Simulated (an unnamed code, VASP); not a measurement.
**One calculation of AlNi, two programs**

```
Al Ni
1.0
     2.86182    0.00000    0.00000
     0.00000    2.86182    0.00000
     0.00000    0.00000    2.86182
Al Ni
1 1
Direct
  0.98672 0.00000 0.00000
  0.50610 0.50000 0.50000
```

Change from the starting cell: mode 4 frozen in at -0.038 Å and mode 5 at +0.000 Å (largest displacements).

Alike in both runs: task single point; functional PBEsol; k mesh 16 × 16 × 16; occupations gaussian, width 0.15 eV; no spin polarisation.

```csv
,VASP,unnamed code
version,VASP 6.6.1,unnamed code
potentials or method,"VASP PAW PBE potentials, release 64 (Al, Ni)","scalar-relativistic, plane waves, PAW"
plane-wave cutoff (eV),520,520
valence electrons in the cell,13,21
```

|  | VASP | unnamed code | unnamed code less VASP |
| --- | --- | --- | --- |
| gap on the k mesh at the Fermi level (eV) | none | none | - |
| pressure (GPa) | 0.4 | 0.2 | -0.16 |
| traceless stress, the component that is largest in VASP (GPa) | -0.11 | -0.11 | +0.002 |
| rms of the force components (eV/Å) | 0.201 | 0.199 | -0.0019 |

VASP's potentials were made for PBE, not for PBEsol, and the unnamed code warns of the same on its side. Atom by atom the forces differ by 0.002 eV/Å (rms over components). A gap of «none» marks a metal or a gap that the smearing closes. VASP's potentials hold 13 valence electrons a cell and the unnamed code's 21, so a difference there can come from the potentials and not from the codes.

Run times:

- unnamed code: 17 s of wall time on 2 threads of an Arm Neoverse N1, started by `dft run input.yaml --threads 2 --pin off --max-ram 4096MiB --backend cpu --events-out ev --progress --plain --runs-dir out`.

Each time is that of a single run on a host shared with other jobs, which can slow it. A time includes anything else that the run computed. The unnamed code was a development build.
